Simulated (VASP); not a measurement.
A run of VASP 6.6.1:

INCAR

```
SYSTEM = H2S
PREC     = Accurate       ! precision mode
ENCUT    = 400            ! plane-wave cutoff, eV
EDIFF    = 1E-6           ! SCF threshold, eV
ISMEAR   = 0              ! smearing method
SIGMA    = 0.005          ! smearing width, eV
LREAL    = .FALSE.        ! projectors in reciprocal space
LASPH    = .TRUE.         ! aspherical terms in the spheres
NELM     = 120            ! most SCF steps
ALGO     = Normal         ! electronic algorithm
ISIF     = 2              ! what is computed and relaxed
LWAVE    = .FALSE.        ! write WAVECAR
LCHARG   = .FALSE.        ! write CHGCAR
GGA      = PS             ! functional
NBANDS   = 11             ! bands
ISYM     = 0            
GGA_COMPAT= .FALSE.      
NELMDL   = -8
```

File KPOINTS:

```
Automatic mesh
0
G
  1 1 1
  0 0 0
```

POSCAR

```
H2S
1.0
   15.0000000000      0.0000000000      0.0000000000
    0.0000000000     15.5000000000      0.0000000000
    0.0000000000      0.0000000000     16.0000000000
S H
1 2
Direct
    0.5003468139      0.4642216083      0.4812452911
    0.5643424588      0.5193201528      0.5078549840
    0.4353107273      0.5164582389      0.5108997250
```

Potentials or basis: VASP PAW PBE potentials, release 64 (S, H).

Launch:

```bash
$ cat potpaw_PBE.64/S/POTCAR potpaw_PBE.64/H/POTCAR > POTCAR
$ mpirun -np 1 vasp_gam > vasp.out
```

Hardware: 1 thread of Intel Xeon 8259CL, on a shared host.

Problem. Estimate the wall time of this run.

Solution. It took 7.6 min on 1 thread of Intel Xeon 8259CL, on a shared host, peak memory 1.6 GiB. Counts: scf iterations 27, k points 1.
